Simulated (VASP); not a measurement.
# C18Se in VASP: further runs

C18Se is run at these levels: PBE; tasks: single point.

Everything below comes from runs of VASP 6.6.1. Logs are shortened: lines on timing, memory, paths and dates and some standing lists are left out, and cuts for length are marked.

**1. The cell of the first run**

The cell holds a slab with vacuum, 19 atoms: a = 7.398 Å, b = 7.398 Å, c = 13.000 Å, α = 90.00°, β = 90.00°, γ = 120.00°.

**2. Single point, PBE**

INCAR

```
SYSTEM = C18Se
PREC = Accurate
ENCUT = 520
EDIFF = 1E-6
ISMEAR = -1
SIGMA = 0.05
LREAL = Auto
LASPH = .True.
NELM = 60
ALGO = Normal
ISIF = 2
LWAVE = .False.
LCHARG = .False.
GGA = PE
NBANDS = 54
```

KPOINTS

```
regular mesh
0
Gamma
  2 2 1
  0 0 0
```

POSCAR

```
C18Se
1.0
    7.3980000000      0.0000000000      0.0000000000
   -3.6990000000      6.4068560000      0.0000000000
    0.0000000000      0.0000000000     13.0000000000
C Se
18 1
Direct
   -0.0023349163     -0.0037728334      0.0695143846
    0.2184714247      0.1065992431      0.0723113846
   -0.0033002363      0.3264073674      0.0786461538
    0.2184531712      0.4395386754      0.0735170000
   -0.0033287251      0.6650700437      0.0773870000
    0.2185260856      0.7737704734      0.0732673077
    0.3288150150     -0.0060496131      0.0724843077
    0.5503083753      0.1021271588      0.0765794615
    0.3287579217      0.3296334427      0.0721648462
    0.5503076255      0.4429756186      0.0752823846
    0.3297212725      0.6622165380      0.0729567692
    0.5502947874      0.7725655142      0.0691910769
    0.6614001059     -0.0049105209      0.0714549231
    0.8866546011      0.1080412920      0.0721636923
    0.6584890505      0.3268253571      0.0937040000
    0.8870631994      0.4411085562      0.0938277692
    0.6613931765      0.6610274993      0.0699313077
    0.8866578690      0.7733808907      0.0706889231
    0.7421843778      0.3718340166      0.2505045385
```

Potentials or basis: VASP PAW PBE potentials, release 64 (C, Se).

The run is started by

```sh
> cat potpaw_PBE.64/C/POTCAR potpaw_PBE.64/Se/POTCAR > POTCAR
> mpirun -np 1 vasp_std > vasp.out
```

OUTCAR:

```text
SYSTEM = C18Se
   PREC = Accurate
   ENCUT = 520
   EDIFF = 1E-6
   ISMEAR = -1
   LREAL = Auto
   LASPH = .True.
   NELM = 60
   ISIF = 2
   GGA = PE

 ion  position               nearest neighbor table
   1  0.998  0.996  0.070-   2 1.42  18 1.43  14 1.43
   2  0.218  0.107  0.072-   1 1.42   7 1.43   9 1.43
   3  0.997  0.326  0.079-  14 1.40   4 1.42  16 1.45
   4  0.218  0.440  0.074-   9 1.41   3 1.42  11 1.43
   5  0.997  0.665  0.077-  18 1.40   6 1.42  16 1.45
   6  0.219  0.774  0.073-   7 1.41   5 1.42  11 1.43
   7  0.329  0.994  0.072-   6 1.41   8 1.42   2 1.43
   8  0.550  0.102  0.077-  13 1.40   7 1.42  15 1.46
   9  0.329  0.330  0.072-   4 1.41  10 1.42   2 1.43
  10  0.550  0.443  0.075-  17 1.40   9 1.42  15 1.46
  11  0.330  0.662  0.073-  12 1.41   4 1.43   6 1.43
  12  0.550  0.773  0.069-  11 1.41  13 1.43  17 1.43
  13  0.661  0.995  0.071-   8 1.40  12 1.43  14 1.44
  14  0.887  0.108  0.072-   3 1.40   1 1.43  13 1.44
  15  0.658  0.327  0.094-   8 1.46  10 1.46  16 1.46  19 2.11
  16  0.887  0.441  0.094-   5 1.45   3 1.45  15 1.46  19 2.24
  17  0.661  0.661  0.070-  10 1.40  12 1.43  18 1.44
  18  0.887  0.773  0.071-   5 1.40   1 1.43  17 1.44
  19  0.742  0.372  0.251-  15 2.11  16 2.24

  LATTYP: Found a hexagonal cell.
 ALAT       =     7.3980000000
 C/A-ratio  =     1.7572316842

  Lattice vectors:

 A1 = (   7.3980000000,   0.0000000000,   0.0000000000)
 A2 = (  -3.6990000000,   6.4068560000,   0.0000000000)
 A3 = (   0.0000000000,   0.0000000000,  13.0000000000)

Analysis of symmetry for initial positions (statically):
=====================================================================
 Subroutine PRICEL returns:
 Original cell was already a primitive cell.

 Routine SETGRP: Setting up the symmetry group for a
 hexagonal supercell.

 Subroutine GETGRP returns: Found  1 space group operations
 (whereof  1 operations were pure point group operations)
 out of a pool of 24 trial point group operations.

The static configuration has the point symmetry C_1 .

Analysis of symmetry for dynamics (positions and initial velocities):
=====================================================================
 Subroutine PRICEL returns:
 Original cell was already a primitive cell.

 Routine SETGRP: Setting up the symmetry group for a
 hexagonal supercell.

 Subroutine GETGRP returns: Found  1 space group operations
 (whereof  1 operations were pure point group operations)
 out of a pool of 24 trial point group operations.

The dynamic configuration has the point symmetry C_1 .

 Subroutine INISYM returns: Found  1 space group operations
 (whereof  1 operations are pure point group operations),
 and found     1 'primitive' translations

----------------------------------------------------------------------------------------

                                     Primitive cell

  volume of cell :     616.1730

  direct lattice vectors                    reciprocal lattice vectors
     7.398000000  0.000000000  0.000000000     0.135171668  0.078041398  0.000000000
    -3.699000000  6.406856000  0.000000000     0.000000000  0.156082796  0.000000000
     0.000000000  0.000000000 13.000000000     0.000000000  0.000000000  0.076923077

  length of vectors
     7.398000000  7.398000054 13.000000000     0.156082797  0.156082796  0.076923077

  position of ions in fractional coordinates (direct lattice)
     0.997665084  0.996227167  0.069514385
     0.218471425  0.106599243  0.072311385
     0.996699764  0.326407367  0.078646154
     0.218453171  0.439538675  0.073517000
     0.996671275  0.665070044  0.077387000
     0.218526086  0.773770473  0.073267308
[... 11 lines left out ...]
     0.886657869  0.773380891  0.070688923
     0.742184378  0.371834017  0.250504539

  ion indices of the primitive-cell ions
   primitive index   ion index
                 1           1
                 2           2
                 3           3
                 4           4
                 5           5
                 6           6
[... 11 lines left out ...]
                18          18
                19          19

----------------------------------------------------------------------------------------

 KPOINTS: regular mesh

Automatic generation of k-mesh.
 Grid dimensions read from file:
 generate k-points for:    2    2    1

 Generating k-lattice:

  Cartesian coordinates                     Fractional coordinates (reciprocal lattice)
     0.067585834  0.039020699  0.000000000     0.500000000 -0.000000000  0.000000000
     0.000000000  0.078041398  0.000000000     0.000000000  0.500000000  0.000000000
     0.000000000  0.000000000  0.076923077     0.000000000  0.000000000  1.000000000

  Length of vectors
     0.078041399  0.078041398  0.076923077

  Shift w.r.t. Gamma in fractional coordinates (k-lattice)
     0.000000000  0.000000000  0.000000000

 Subroutine IBZKPT returns following result:
 ===========================================

 Found      4 irreducible k-points:

 Following reciprocal coordinates:
            Coordinates               Weight
  0.000000  0.000000  0.000000      1.000000
  0.500000  0.000000  0.000000      1.000000
  0.000000  0.500000  0.000000      1.000000
  0.500000  0.500000  0.000000      1.000000
   k-points           NKPTS =      4   k-points in BZ     NKDIM =      4   number of bands    NBANDS=     54
   number of dos      NEDOS =    301   number of ions     NIONS =     19
   total plane-waves  NPLWV = 307328
   dimension x,y,z NGX =    56 NGY =   56 NGZ =   98
   dimension x,y,z NGXF=   112 NGYF=  112 NGZF=  196
   ions per type =              18   1
   NGX,Y,Z   is equivalent  to a cutoff of  12.58, 12.58, 12.53 a.u.
   NGXF,Y,Z  is equivalent  to a cutoff of  25.17, 25.17, 25.06 a.u.
 SYSTEM =  C18Se
   PREC   = accura    normal or accurate (medium, high low for compatibility)
   ISTART =      0    job   : 0-new  1-cont  2-samecut
   ICHARG =      2    charge: 1-file 2-atom 10-const
   ISPIN  =      1    spin polarized calculation?
   LNONCOLLINEAR =      F non collinear calculations
   LSORBIT =      F    spin-orbit coupling
   LASPH  =      T    aspherical Exc in radial PAW
   ENCUT  =  520.0 eV  38.22 Ry    6.18 a.u.  13.76 13.76 24.17*2*pi/ulx,y,z
   NELM   =     60;   NELMIN=  2; NELMDL= -5     # of ELM steps
   EDIFF  = 0.1E-05   stopping-criterion for ELM
   LREAL  =      T    real-space projection
   EDIFFG = 0.1E-04   stopping-criterion for IOM
   NSW    =      0    number of steps for IOM
   IBRION =     -1    ionic relax: 0-MD 1-quasi-New 2-CG
   NFREE  =      0    steps in history (QN), initial steepest desc. (CG)
   ISIF   =      2    stress and relaxation
   ISYM   =      2    0-nonsym 1-usesym 2-fastsym
   POTIM  = 0.5000    time-step for ionic-motion
   TEBEG  =    0.0;   TEEND  =   0.0 temperature during run
   PSTRESS=    0.0 pullay stress
   NELECT =      78.0000    total number of electrons
   NUPDOWN=      -1.0000    fix difference up-down
   EMIN   =  10.00;   EMAX   =-10.00  energy-range for DOS
   EFERMI =   0.00;   METHOD = LEGACY
   ISMEAR =    -1;   SIGMA  =   0.05  broadening in eV -4-tet -1-fermi 0-gaus
   EFERMI_NEDOS =   21; number of points for ismear=-14 and -15
   IALGO  =     38    algorithm
   IMIX   =      4    mixing-type and parameters
     AMIX     =   0.40;   BMIX     =  1.00
     AMIX_MAG =   1.60;   BMIX_MAG =  1.00
  volume/ion in A,a.u.               =      32.43       218.85
  Fermi-wavevector in a.u.,A,eV,Ry     =   0.822001  1.553356  9.193253  0.675685
  Thomas-Fermi vector in A             =   1.933259
   LORBIT       =      0    0 simple, 1 ext, 2 COOP (PROOUT), +10 PAW based schemes
   GGA     = PE    functional components
   LHFCALC =     F    Hartree Fock is set to
   AEXX    =    0.0000 exact exchange contribution
   IVDW    =     0    specifies the selected vdW correction
   LEPSILON=     F    determine dielectric tensor
   LRPA    =     F    only Hartree local field effects (RPA)
 non-spin polarized calculation
  energy-cutoff  :      520.00
  volume of cell :      616.17
 maximum number of plane-waves:     16651
 NGX is ok and might be reduce to    56

 number of electron      77.9999998 magnetization

 Free energy of the ion-electron system (eV)
  ---------------------------------------------------
  ext. energy  EPLUGINS =         0.00000000
  ---------------------------------------------------
  free energy    TOTEN  =      -166.88187241 eV

  energy without entropy =     -166.86903130  energy(sigma->0) =     -166.87545186

 E-fermi :  -1.8406     XC(G=0):  -3.8492

 val. band max:       -1.9706277610   @ k =   0.0000   0.0000   0.0000
 cond. band min:      -1.7086609752   @ k =   0.0000   0.0000   0.0000
 fundamental gap:      0.2619667858
 Fermi energy:        -1.8406136302

 k-point     1 :       0.0000    0.0000    0.0000
  band No.  band energies     occupation
      1     -21.5455      2.00000
      2     -19.3723      2.00000
      3     -18.9284      2.00000
      4     -18.9229      2.00000
      5     -18.8826      2.00000
      6     -18.8193      2.00000
[... 43 lines left out ...]
     50       3.0694      0.00000
     51       3.4872      0.00000

 k-point     2 :       0.5000    0.0000    0.0000
  band No.  band energies     occupation
      1     -20.9924      2.00000
      2     -20.7976      2.00000
      3     -19.6202      2.00000
      4     -19.5429      2.00000
      5     -17.3394      2.00000
      6     -17.1242      2.00000
[... 43 lines left out ...]
     50       3.9596      0.00000
     51       4.0919      0.00000

 k-point     3 :       0.0000    0.5000    0.0000
  band No.  band energies     occupation
      1     -21.0167      2.00000
      2     -20.7666      2.00000
      3     -19.6746      2.00000
      4     -19.4817      2.00000
      5     -17.4400      2.00000
      6     -17.0461      2.00000
[... 43 lines left out ...]
     50       3.8895      0.00000
     51       4.0190      0.00000

 k-point     4 :       0.5000    0.5000    0.0000
  band No.  band energies     occupation
      1     -21.0168      2.00000
      2     -20.7664      2.00000
      3     -19.6750      2.00000
      4     -19.4814      2.00000
      5     -17.4395      2.00000
      6     -17.0465      2.00000
[... 43 lines left out ...]
     50       3.8935      0.00000
     51       4.0146      0.00000
 [bands above 51 left out]

------------------------ aborting loop because EDIFF is reached ----------------------------------------

  FORCE on cell =-STRESS in cart. coord.  units (eV):
  Direction    XX          YY          ZZ          XY          YZ          ZX
  --------------------------------------------------------------------------------------
  -------------------------------------------------------------------------------------
  Total        3.3146986      2.6089967     -0.1636070      0.6987182      0.2878621      0.6670071
  in kB        8.6189028      6.7839317     -0.4254122      1.8168119      0.7485011      1.7343566
  external PRESSURE =       4.9924741 kB  Pullay stress =       0.0000000 kB

 VOLUME and BASIS-vectors are now :
 -----------------------------------------------------------------------------
  energy-cutoff  :      520.00
  volume of cell :      616.17
      direct lattice vectors                 reciprocal lattice vectors
     7.398000000  0.000000000  0.000000000     0.135171668  0.078041398  0.000000000
    -3.699000000  6.406856000  0.000000000     0.000000000  0.156082796  0.000000000
     0.000000000  0.000000000 13.000000000     0.000000000  0.000000000  0.076923077

 POSITION                                       TOTAL-FORCE (eV/Angst)
 -----------------------------------------------------------------------------------
      3.69568      6.38268      0.90369        -0.027257     -0.014391     -0.012227
      1.22194      0.68297      0.94005        -0.017971      0.007538     -0.010764
      6.16620      2.09125      1.02240        -0.021002     -0.011346      0.007123
     -0.00974      2.81606      0.95572        -0.015961     -0.015866     -0.000551
      4.91328      4.26101      1.00603        -0.010779     -0.001880      0.046933
     -1.24552      4.95744      0.95248        -0.009253     -0.026266      0.009736
[... 11 lines left out ...]
      3.69876      4.95494      0.91896        -0.019299      0.006808      0.024000
      4.11527      2.38229      3.25656         0.296413      0.129088     -0.043921
 -----------------------------------------------------------------------------------
    total drift:                                0.026336      0.006179      0.021447

  FREE ENERGIE OF THE ION-ELECTRON SYSTEM (eV)
  ---------------------------------------------------
  free  energy   TOTEN  =      -166.8818724118 eV

  energy  without entropy=     -166.8690313015  energy(sigma->0) =     -166.87545186
```

Wall time 7.5 min (1 thread of Intel Xeon Platinum 8375C at 2.90GHz (Ice Lake), shared host); peak memory 0.62 GiB.

Results:

| Property | Result |
| --- | --- |
| Free energy | -166.8819 eV |
| Largest force | 0.326 eV/Å |
| Band gap on the k mesh | 0.26 eV |

Forces in eV/Å, atoms in the order of the input:
```
C   -0.027 -0.014 -0.012
C   -0.018  0.008 -0.011
C   -0.021 -0.011  0.007
C   -0.016 -0.016 -0.001
C   -0.011 -0.002  0.047
C   -0.009 -0.026  0.010
C   -0.016  0.009 -0.027
C   -0.007 -0.012 -0.040
C   -0.011 -0.024 -0.012
C   -0.015  0.001  0.000
C   -0.038 -0.002  0.007
C   -0.002 -0.029 -0.025
C   -0.033  0.020 -0.038
C    0.000 -0.007 -0.023
C   -0.029 -0.015  0.011
C   -0.001 -0.009  0.119
C   -0.025 -0.006  0.008
C   -0.019  0.007  0.024
Se   0.296  0.129 -0.044
```

Caveat: the k points lie up to 0.49 Å⁻¹ apart; there is no dipole correction, which matters where the two faces differ.

**3. Single point, PBE**

INCAR

```
PREC = Accurate ; ENCUT = 520
EDIFF = 1E-6 ; ISMEAR = -1
SIGMA = 0.05 ; LREAL = Auto
LASPH = T ; NELM = 80
ALGO = Normal ; ISIF = 2
LWAVE = F ; LCHARG = T
GGA = PE ; LELF = T
LVHAR = T ; NBANDS = 54
```

KPOINTS

```
regular mesh
0
Gamma
  2 2 1
```

POSCAR

```
C18Se
1.0
    7.3980000000      0.0000000000      0.0000000000
   -3.6990000000      6.4068560000      0.0000000000
    0.0000000000      0.0000000000     13.0000000000
C Se
18 1
Direct
   -0.0030314872     -0.0037450506      0.0696667692
    0.2180376700      0.1067557941      0.0723960769
   -0.0039663557      0.3269169777      0.0779904615
    0.2179628089      0.4398591134      0.0734857692
   -0.0039939572      0.6646757786      0.0768114615
    0.2180366659      0.7737437832      0.0731606923
    0.3282580089     -0.0059935794      0.0726306154
    0.5497951552      0.1022415675      0.0766866923
    0.3282224443      0.3298020121      0.0724400000
    0.5497818748      0.4431430955      0.0756133846
    0.3292386016      0.6623460868      0.0730089231
    0.5499070411      0.7727732604      0.0694919231
    0.6610302789     -0.0048610426      0.0714652308
    0.8859859230      0.1080707917      0.0720250000
    0.6583565873      0.3271200414      0.0932584615
    0.8863517730      0.4411163603      0.0913202308
    0.6610221130      0.6613743153      0.0701417692
    0.8860014838      0.7734879635      0.0707004615
    0.7265351889      0.3647064957      0.2518409231
```

Potentials or basis: VASP PAW PBE potentials, release 64 (C, Se).

The run is started by

```sh
> cat potpaw_PBE.64/C/POTCAR potpaw_PBE.64/Se/POTCAR > POTCAR
> mpirun -np 1 vasp_std > vasp.out
```

It took 7.7 min on 1 thread of Intel Xeon Platinum 8375C at 2.90GHz (Ice Lake), shared host; peak memory 0.62 GiB.

It converged, with:

| Item | Value |
| --- | --- |
| Free energy | -166.8412 eV |
| Largest force | 0.368 eV/Å |
| Band gap on the k mesh | 0.24 eV |

Forces on the atoms (eV/Å):
```
C   -0.033 -0.009 -0.011
C   -0.017  0.014 -0.007
C   -0.029 -0.010  0.025
C   -0.008 -0.020  0.006
C   -0.017  0.001  0.058
C   -0.014 -0.034  0.017
C   -0.012  0.006 -0.028
C   -0.008 -0.021 -0.052
C   -0.020 -0.023 -0.017
C   -0.012 -0.002 -0.023
C   -0.040  0.007  0.008
C    0.002 -0.042 -0.030
C   -0.047  0.028 -0.039
C    0.014 -0.012 -0.019
C   -0.037 -0.020  0.009
C   -0.013 -0.010  0.154
C   -0.029  0.000 -0.003
C   -0.012  0.005  0.016
Se   0.333  0.142 -0.065
```

Levels at points of the mesh, in eV from the valence-band top:
```
           k point  band 37  band 38  band 39  band 40  band 41  band 42
(0.00, 0.00, 0.00)    -0.96    -0.75     0.00     0.24     0.60     1.84
(0.50, 0.00, 0.00)    -2.38    -0.70    -0.47     0.36     2.15     2.42
(0.00, 0.50, 0.00)    -2.33    -0.73    -0.68     0.72     1.92     2.52
(0.50, 0.50, 0.00)    -2.33    -0.72    -0.69     0.72     1.93     2.52
```

Caveat: the k points lie up to 0.49 Å⁻¹ apart; there is no dipole correction, which matters where the two faces differ.

(Part 1 of 2 ends here.)
